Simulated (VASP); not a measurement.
## CoW3: single point with PBEsol

CoW3:

```
Co W
1.0
     3.85824    0.00000    0.00000
     0.00000    3.85824    0.00965
     0.00000    0.00965    3.85824
Co W
1 3
Direct
  0.00000 0.00000 0.00000
  0.00000 0.50000 0.50000
  0.50000 0.00000 0.50000
  0.50000 0.50000 0.00000
```

This cell differs from its parent crystal: strain +0.0050 x Voigt [0, 0, 0, 1, 0, 0].

* Program: VASP 6.6.1
* Task: single point
* Functional: PBEsol
* Potentials or basis: VASP PAW PBE potentials, release 64 (Co, W_sv)
* Cutoff: 520 eV
* k mesh: 12 × 12 × 12
* Occupations: gaussian, width 0.15 eV
* Spin: no spin polarisation
* Dipole correction: no
* Further INCAR settings: ALGO = Fast; EDIFF = 1e-06; NBANDS = 34

```json
{
 "Pressure": "0.7 GPa",
 "Band gap on the k mesh": "zero (an odd number of electrons rules out a gap without spin polarisation)"
}
```

Stress tensor (GPa, compression positive):
```
 0.67  0.00  0.00
 0.00  0.68 -0.65
 0.00 -0.65  0.68
```

Levels at points of the mesh, in eV from the Fermi level:
| k point | band 21 | band 22 | band 23 | band 24 | band 25 | band 26 | band 27 | band 28 | band 29 | band 30 |
| --- | --- | --- | --- | --- | --- | --- | --- | --- | --- | --- |
| (0.00, 0.00, 0.00) | -1.11 | -1.08 | 0.42 | 0.42 | 2.99 | 3.01 | 3.03 | 3.18 | 3.18 | 3.18 |
| (0.50, 0.00, 0.00) | -1.99 | -1.96 | -1.06 | 0.06 | 0.24 | 0.28 | 0.66 | 1.01 | 1.86 | 1.90 |
| (0.00, 0.50, 0.00) | -1.97 | -1.97 | -1.06 | 0.06 | 0.26 | 0.26 | 0.66 | 1.01 | 1.90 | 1.90 |
| (0.50, 0.50, 0.00) | -2.10 | -2.04 | -2.04 | -1.85 | -0.98 | 0.59 | 0.59 | 1.02 | 1.02 | 1.12 |
| (0.00, 0.50, 0.50) | -2.09 | -2.05 | -2.03 | -1.85 | -0.98 | 0.58 | 0.61 | 0.96 | 1.07 | 1.12 |
| (0.50, 0.50, 0.50) | -1.29 | -0.89 | -0.86 | -0.82 | 0.51 | 0.53 | 0.56 | 1.28 | 2.54 | 2.56 |

Wall time 5.3 min on 1 thread of AMD EPYC 9R45 96-Core Processor (Zen 5), with other jobs on the host, peak memory 0.52 GiB.

Caveat: the cell differs from its parent crystal (strain +0.0050 x Voigt [0, 0, 0, 1, 0, 0]); the PAW data sets were made with another functional, which shifts forces and pressure a little; spin-orbit coupling is left out, which moves the levels of the heavy elements; the run has no spin polarisation. Spin polarisation is off, so any magnetic state and its effect on volume and gap are missing.
